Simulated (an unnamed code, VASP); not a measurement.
One calculation of CsPbCl3, two programs

Contents of INCAR:

```
ALGO = Normal
EDIFF = 1E-6
ENCUT = 520
GGA = PE
ISIF = 2
ISMEAR = 0
LASPH = T
LCHARG = T
LELF = T
LREAL = F
LVHAR = T
LWAVE = F
NBANDS = 30
NELM = 60
PREC = Accurate
SIGMA = 0.01
```

File KPOINTS:

```
k-points
0
Gamma
  4 4 4
```

File POSCAR:

```
CsPbCl3
1.0
    4.1389998493      2.3896526772      3.3790702488
   -4.1389998493      2.3896526772      3.3790702488
    0.0000000000     -4.7793053543      3.3790702488
Cs Pb Cl
1 1 3
Direct
    0.5000000000      0.5000000000      0.5000000000
    0.0000000000      0.0000000000      0.0000000000
    0.5000000000      0.0000606403      0.9999393597
    0.0000606403      0.9999393597      0.5000000000
    0.9999393597      0.5000000000      0.0000606403
```

Input for the unnamed code:

```yaml
crystal:
  lattice:
    - [4.1389998493, 2.3896526772, 3.3790702488]
    - [-4.1389998493, 2.3896526772, 3.3790702488]
    - [0.0, -4.7793053543, 3.3790702488]
  atoms:
    - { symbol: Cs, position: [0.5, 0.5, 0.5] }
    - { symbol: Pb, position: [0.0, 0.0, 0.0] }
    - { symbol: Cl, position: [0.5, 6.06403e-05, 0.9999393597] }
    - { symbol: Cl, position: [6.06403e-05, 0.9999393597, 0.5] }
    - { symbol: Cl, position: [0.9999393597, 0.5, 6.06403e-05] }
kpoints:
  mp_grid: { grid: [4, 4, 4] }
hamiltonian:
  xc: pbe
scf:
  occupations: { method: fixed }
  n_extra_bands: 5
output:
  forces: true
  stress: true
  eigenvalues: true
```

Alike in both runs: task single point; functional PBE; k mesh 4 × 4 × 4; no spin polarisation.

|  | VASP | unnamed code |
| --- | --- | --- |
| version | VASP 6.6.1 | unnamed code |
| potentials or method | VASP PAW PBE potentials, release 64 (Cs_sv, Pb_d, Cl) | plane waves, PAW |
| plane-wave cutoff (eV) | 520 | 420 |
| occupations | gaussian, width 0.01 eV | fixed |
| valence electrons in the cell | 44 | 44 |

The unnamed code gave:

* gap on the k mesh at the Fermi level (eV): 2.40
* pressure (GPa): -1.1

Q: Which values does VASP return?

A: gap on the k mesh at the Fermi level (eV): 2.41; pressure (GPa): -1.2.

Spin-orbit coupling is off throughout.

Run times:

|  | unnamed code | VASP |
| --- | --- | --- |
| wall time | 3.5 s | not given |
| run on | 2 threads | 1 core |
| processor | Arm Neoverse V1 | Intel Xeon 6975P-C (Granite Rapids) |
| launch command | `dft run input.yaml --threads 2 --pin off --max-ram 3686MiB --backend cpu --events-out ev --progress --plain --runs-dir out` | `mpirun -np 1 vasp_std > vasp.out` |

Each time is that of a single run on a shared host, so it is rough. A run may also have computed things that aren't shown. The unnamed code was a development build.
